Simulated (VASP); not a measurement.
# TiSi (P1) in VASP: single point with r2SCAN

Aim: the single point of TiSi with r2SCAN.

Everything below comes from runs of VASP 6.6.1. Logs are shortened: lines on timing, memory, paths and dates and some standing lists are left out, and cuts for length are marked.

### Step 1. The cell of the first run

The typed cell holds 2 atoms: a = 3.533 Å, b = 2.736 Å, c = 2.902 Å, α = 81.29°, β = 93.40°, γ = 94.57°.

### Step 2. Single point, r2SCAN (atoms moved at random and the cell strained at random)

Contents of POSCAR:

```
TiSi
1.0
    3.5290123211     -0.0255598505     -0.1701816584
   -0.1048515408      1.7729130205      2.0812169853
   -0.0804963930     -1.8997810419      2.1922135735
Ti Si
1 1
Direct
   -0.0201412376      0.0123785776      0.0540597078
    0.5201412376      0.5891214224      0.5474402922
```

Contents of INCAR.step1:

```
PREC = Accurate
ENCUT = 550
ISMEAR = 0
SIGMA = 0.15
LREAL = F
LASPH = T
NELM = 120
NBANDS = 15
GGA = PE
ALGO = Normal
EDIFF = 1E-5
LWAVE = T
LCHARG = F
GGA_COMPAT = F
```

Contents of INCAR.step2:

```
PREC = Accurate
ENCUT = 550
EDIFF = 1E-6
ISMEAR = 0
SIGMA = 0.15
LREAL = F
LASPH = T
NELM = 120
ALGO = Normal
ISIF = 2
LWAVE = F
LCHARG = F
METAGGA = R2SCAN
LMIXTAU = T
NBANDS = 15
ISTART = 1
GGA_COMPAT = F
```

Contents of KPOINTS:

```
Automatic mesh
0
Gamma
  10 12 12
```

Potentials or basis: VASP PAW PBE potentials, release 64 (Ti_sv, Si).

Run with:

```console
cat potpaw_PBE.64/Ti_sv/POTCAR potpaw_PBE.64/Si/POTCAR > POTCAR
cp INCAR.step1 INCAR
mpirun -np 1 vasp_std > vasp.out
cp INCAR.step2 INCAR
mpirun -np 1 vasp_std > vasp.out
```

OUTCAR:

```text
PREC = Accurate
   ENCUT = 550
   EDIFF = 1E-6
   ISMEAR = 0
   LREAL = F
   LASPH = T
   NELM = 120
   ISIF = 2
   METAGGA = R2SCAN
   ISTART = 1

 ion  position               nearest neighbor table
   1  0.980  0.012  0.054-   2 2.35   2 2.46   2 2.56   2 2.59   2 2.73   2 2.84   2 2.89   2 2.92

   2  0.520  0.589  0.547-   1 2.35   1 2.46   1 2.56   1 2.59   1 2.73   1 2.84   1 2.89   1 2.92

  LATTYP: Found a triclinic cell.
 ALAT       =     5.0658929192
 B/A-ratio  =     1.4551603213
 C/A-ratio  =     0.5728453351
 COS(alpha) =     0.0006737250
 COS(beta)  =     0.5324281441
 COS(gamma) =     0.8075853896

  Lattice vectors:

 A1 = (   3.5046571733,   3.6471342119,  -0.2811782466)
 A2 = (   6.9531731014,   1.7217933195,   1.7408536685)
 A3 = (   0.0804963930,   1.8997810419,  -2.1922135735)

Analysis of symmetry for initial positions (statically):
=====================================================================
 Subroutine PRICEL returns:
 Original cell was already a primitive cell.

 Routine SETGRP: Setting up the symmetry group for a
 triclinic supercell.

 Subroutine GETGRP returns: Found  1 space group operations
 (whereof  1 operations were pure point group operations)
 out of a pool of  2 trial point group operations.

The static configuration has the point symmetry C_1 .

Analysis of symmetry for dynamics (positions and initial velocities):
=====================================================================
 Subroutine PRICEL returns:
 Original cell was already a primitive cell.

 Routine SETGRP: Setting up the symmetry group for a
 triclinic supercell.

 Subroutine GETGRP returns: Found  1 space group operations
 (whereof  1 operations were pure point group operations)
 out of a pool of  2 trial point group operations.

The dynamic configuration has the point symmetry C_1 .

 Subroutine INISYM returns: Found  1 space group operations
 (whereof  1 operations are pure point group operations),
 and found     1 'primitive' translations

----------------------------------------------------------------------------------------

                                     Primitive cell

  volume of cell :      27.6093

  direct lattice vectors                    reciprocal lattice vectors
     3.529012321 -0.025559850 -0.170181658     0.283978945  0.002257446  0.012383800
    -0.104851541  1.772913021  2.081216985     0.013739592  0.279711874  0.242903935
    -0.080496393 -1.899781042  2.192213574     0.009001375 -0.265374202  0.226516115

  length of vectors
     3.533205777  2.735996814  2.901973127     0.284257798  0.370715295  0.349018684

  position of ions in fractional coordinates (direct lattice)
     0.979858762  0.012378578  0.054059708
     0.520141238  0.589121422  0.547440292

  ion indices of the primitive-cell ions
   primitive index   ion index
                 1           1
                 2           2

----------------------------------------------------------------------------------------

 KPOINTS: Automatic mesh

Automatic generation of k-mesh.
 Grid dimensions read from file:
 generate k-points for:   10   12   12

 Generating k-lattice:

  Cartesian coordinates                     Fractional coordinates (reciprocal lattice)
     0.028397894  0.000225745  0.001238380     0.100000000 -0.000000000  0.000000000
     0.001144966  0.023309323  0.020241995     0.000000000  0.083333333 -0.000000000
     0.000750115 -0.022114517  0.018876343    -0.000000000 -0.000000000  0.083333333

  Length of vectors
     0.028425780  0.030892941  0.029084890

  Shift w.r.t. Gamma in fractional coordinates (k-lattice)
     0.000000000  0.000000000  0.000000000

 Subroutine IBZKPT returns following result:
 ===========================================

 Found    724 irreducible k-points:

 Following reciprocal coordinates:
            Coordinates               Weight
  0.000000  0.000000  0.000000      1.000000
  0.100000 -0.000000 -0.000000      2.000000
  0.200000 -0.000000 -0.000000      2.000000
  0.300000  0.000000 -0.000000      2.000000
  0.400000  0.000000  0.000000      2.000000
  0.500000  0.000000  0.000000      1.000000
[... 16 lines left out ...]
 -0.400000  0.166667  0.000000      2.000000
 -0.300000  0.166667 -0.000000      2.000000
 [... further k-points ...]
   k-points           NKPTS =    724   k-points in BZ     NKDIM =    724   number of bands    NBANDS=     15
   number of dos      NEDOS =    301   number of ions     NIONS =      2
   total plane-waves  NPLWV =  16128
   dimension x,y,z NGX =    28 NGY =   24 NGZ =   24
   dimension x,y,z NGXF=    56 NGYF=   48 NGZF=   48
   ions per type =               1   1
   NGX,Y,Z   is equivalent  to a cutoff of  13.17, 14.58, 13.75 a.u.
   NGXF,Y,Z  is equivalent  to a cutoff of  26.35, 29.17, 27.50 a.u.
 SYSTEM =  unknown system
   PREC   = accura    normal or accurate (medium, high low for compatibility)
   ISTART =      1    job   : 0-new  1-cont  2-samecut
   ICHARG =      0    charge: 1-file 2-atom 10-const
   ISPIN  =      1    spin polarized calculation?
   LNONCOLLINEAR =      F non collinear calculations
   LSORBIT =      F    spin-orbit coupling
   LASPH  =      T    aspherical Exc in radial PAW
   ENCUT  =  550.0 eV  40.42 Ry    6.36 a.u.   6.76  5.23  5.55*2*pi/ulx,y,z
   NELM   =    120;   NELMIN=  2; NELMDL=  0     # of ELM steps
   EDIFF  = 0.1E-05   stopping-criterion for ELM
   LREAL  =      F    real-space projection
   EDIFFG = 0.1E-04   stopping-criterion for IOM
   NSW    =      0    number of steps for IOM
   IBRION =     -1    ionic relax: 0-MD 1-quasi-New 2-CG
   NFREE  =      0    steps in history (QN), initial steepest desc. (CG)
   ISIF   =      2    stress and relaxation
   ISYM   =      2    0-nonsym 1-usesym 2-fastsym
   POTIM  = 0.5000    time-step for ionic-motion
   TEBEG  =    0.0;   TEEND  =   0.0 temperature during run
   PSTRESS=    0.0 pullay stress
   NELECT =      16.0000    total number of electrons
   NUPDOWN=      -1.0000    fix difference up-down
   EMIN   =  10.00;   EMAX   =-10.00  energy-range for DOS
   EFERMI =   0.00;   METHOD = LEGACY
   ISMEAR =     0;   SIGMA  =   0.15  broadening in eV -4-tet -1-fermi 0-gaus
   EFERMI_NEDOS =   21; number of points for ismear=-14 and -15
   IALGO  =     38    algorithm
   IMIX   =      4    mixing-type and parameters
     AMIX     =   0.40;   BMIX     =  1.00
     AMIX_MAG =   1.60;   BMIX_MAG =  1.00
  volume/ion in A,a.u.               =      13.80        93.16
  Fermi-wavevector in a.u.,A,eV,Ry     =   1.364886  2.579260 25.346477  1.862914
  Thomas-Fermi vector in A             =   2.491163
   LORBIT       =      0    0 simple, 1 ext, 2 COOP (PROOUT), +10 PAW based schemes
   METAGGA = R2SCAN    functional components
   LHFCALC =     F    Hartree Fock is set to
   AEXX    =    0.0000 exact exchange contribution
   IVDW    =     0    specifies the selected vdW correction
   LEPSILON=     F    determine dielectric tensor
   LRPA    =     F    only Hartree local field effects (RPA)
 non-spin polarized calculation
 Gauss-broadening in eV      SIGMA  =   0.15
  energy-cutoff  :      550.00
  volume of cell :       27.61
 maximum number of plane-waves:       824
   NGX = 13   NGY = 11   NGZ = 11

 number of electron      16.0000000 magnetization

 Free energy of the ion-electron system (eV)
  ---------------------------------------------------
  ext. energy  EPLUGINS =         0.00000000
  ---------------------------------------------------
  free energy    TOTEN  =       -22.37291241 eV

  energy without entropy =      -22.36365494  energy(sigma->0) =      -22.36828367

 E-fermi :  10.8491     XC(G=0): -12.8550

 val. band max:       10.8485409520   @ k =   0.1000   0.4167   0.3333
 cond. band min:      10.8498064136   @ k =   0.3000   0.1667   0.2500
 fundamental gap:      0.0012654616
 Fermi energy:        10.8491034700

 k-point     1 :       0.0000    0.0000    0.0000
  band No.  band energies     occupation
      1     -48.0610      2.00000
      2     -23.4251      2.00000
      3     -23.1186      2.00000
      4     -22.8927      2.00000
      5      -1.7379      2.00000
      6       8.2257      2.00000
      7       9.2896      2.00000
      8      10.2940      2.00000
      9      12.3022      0.00000
     10      13.4361      0.00000
     11      13.9716      0.00000
     12      15.3332      0.00000
     13      17.4452      0.00000
     14      19.0956      0.00000
     15      20.2011      0.00000

 k-point     2 :       0.1000   -0.0000   -0.0000
  band No.  band energies     occupation
      1     -48.0605      2.00000
      2     -23.4344      2.00000
      3     -23.1181      2.00000
      4     -22.8924      2.00000
      5      -1.6122      2.00000
      6       7.6710      2.00000
      7       9.3345      2.00000
      8      10.6184      1.97035
      9      12.0538      0.00000
     10      13.3362      0.00000
     11      13.9776      0.00000
     12      15.7234      0.00000
     13      17.7393      0.00000
     14      19.3382      0.00000
     15      20.0185      0.00000

 k-point     3 :       0.2000   -0.0000   -0.0000
  band No.  band energies     occupation
      1     -48.0591      2.00000
      2     -23.4585      2.00000
      3     -23.1167      2.00000
      4     -22.8917      2.00000
      5      -1.2509      2.00000
      6       6.5424      2.00000
      7       9.4411      2.00000
      8      11.1830      0.00164
      9      11.5808      0.00000
     10      13.0993      0.00000
     11      13.9999      0.00000
     12      16.6324      0.00000
     13      18.4303      0.00000
     14      19.1627      0.00000
     15      20.3616      0.00000
[... 343 lines left out ...]
 k-point    23 :      -0.4000    0.1667    0.0000
  band No.  band energies     occupation
      1     -48.0334      2.00000
      2     -23.4834      2.00000
      3     -23.1266      2.00000
      4     -23.0404      2.00000
      5       0.2400      2.00000
      6       5.0325      2.00000
      7       9.8773      2.00000
      8      10.4437      1.99987
      9      11.7001      0.00000
     10      12.3596      0.00000
     11      13.4930      0.00000
     12      16.9160      0.00000
     13      18.6199      0.00000
     14      20.1207      0.00000
     15      21.2670      0.00000

 k-point    24 :      -0.3000    0.1667   -0.0000
  band No.  band energies     occupation
      1     -48.0347      2.00000
      2     -23.4600      2.00000
      3     -23.1283      2.00000
      4     -23.0416      2.00000
      5      -0.2816      2.00000
      6       6.0104      2.00000
      7       9.7023      2.00000
      8      10.3930      1.99998
      9      11.9765      0.00000
     10      12.3479      0.00000
     11      13.4197      0.00000
     12      16.7515      0.00000
     13      17.7494      0.00000
     14      20.3152      0.00000
     15      21.6194      0.00000

 [... further k-points ...]
[... 5 lines left out ...]
  --------------------------------------------------------------------------------------
  -------------------------------------------------------------------------------------
  Total        3.7385246      1.8718798      1.9601857      0.8934046      0.1359877      0.5679126
  in kB      216.9478733    108.6258281    113.7502542     51.8445777      7.8914109     32.9561654
  external PRESSURE =     146.4413185 kB  Pullay stress =       0.0000000 kB

 VOLUME and BASIS-vectors are now :
 -----------------------------------------------------------------------------
  energy-cutoff  :      550.00
  volume of cell :       27.61
      direct lattice vectors                 reciprocal lattice vectors
     3.529012321 -0.025559850 -0.170181658     0.283978945  0.002257446  0.012383800
    -0.104851541  1.772913021  2.081216985     0.013739592  0.279711874  0.242903935
    -0.080496393 -1.899781042  2.192213574     0.009001375 -0.265374202  0.226516115

 POSITION                                       TOTAL-FORCE (eV/Angst)
 -----------------------------------------------------------------------------------
      3.45228     -0.10580     -0.02248         2.110352      1.464086      0.684006
      1.72975     -0.00885      2.33768        -2.110352     -1.464086     -0.684006
 -----------------------------------------------------------------------------------
    total drift:                                0.000686      0.000037      0.000078

  FREE ENERGIE OF THE ION-ELECTRON SYSTEM (eV)
  ---------------------------------------------------
  free  energy   TOTEN  =       -22.3729124097 eV

  energy  without entropy=      -22.3636549355  energy(sigma->0) =      -22.36828367
```

Run time: 13 min. Hardware: 1 thread of Oxide Virtual Turin-like, shared host; peak memory 0.39 GiB.

Results:

| Property | Result |
| --- | --- |
| Free energy | -22.3729 eV |
| Pressure | 14.6 GPa |
| Largest force | 2.658 eV/Å |
| Band gap on the k mesh | zero (bands 8 and 9 overlap by 1.20 eV) |

Forces in eV/Å, atoms in the order of the input:
```
Ti   2.110  1.464  0.684
Si  -2.110 -1.464 -0.684
```

Stress tensor (GPa, compression positive):
```
21.69  5.18  3.30
 5.18 10.86  0.79
 3.30  0.79 11.38
```

Caveat: the cell differs from its parent crystal (atoms moved at random and the cell strained at random); the stress differs along the axes, from 11 to 22 GPa; the PAW data sets were made with another functional, which shifts forces and pressure a little.
